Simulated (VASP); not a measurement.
Nb, 1 atom in the cell. The structure is cubic, space group Im-3m (No. 229). The conventional cell has a = 3.247 Å, b = 3.247 Å, c = 3.247 Å, α = 90.00°, β = 90.00°, γ = 90.00°. Nb (site symmetry m-3m) has 14 Nb at 2.81 to 3.25 Å within 3.7 Å. 

```yaml
Program: VASP 6.6.1
Task: single point
Functional: LDA
Potentials_or_basis: VASP PAW LDA potentials, release 64 (Nb_sv)
Cutoff: 500 eV
k_mesh: 16 × 16 × 16
Occupations: gaussian, width 0.1 eV
Spin: no spin polarisation
Dipole_correction: no
Further_INCAR_settings: ALGO = Normal; EDIFF = 1e-06; NBANDS = 12
```

Potentials or basis: VASP PAW LDA potentials, release 64 (Nb_sv).

Command:

```bash
$ cat potpaw_LDA.64/Nb_sv/POTCAR > POTCAR
$ mpirun -np 1 vasp_std > vasp.out
```

Hardware: 1 thread of Intel Xeon 8481C, with other jobs on the host.

Task: How long does it take, and how much memory?

Result: It took 46 s on 1 thread of Intel Xeon 8481C (shared host), peak memory 0.15 GiB. Counts: scf iterations 12, k points 145.
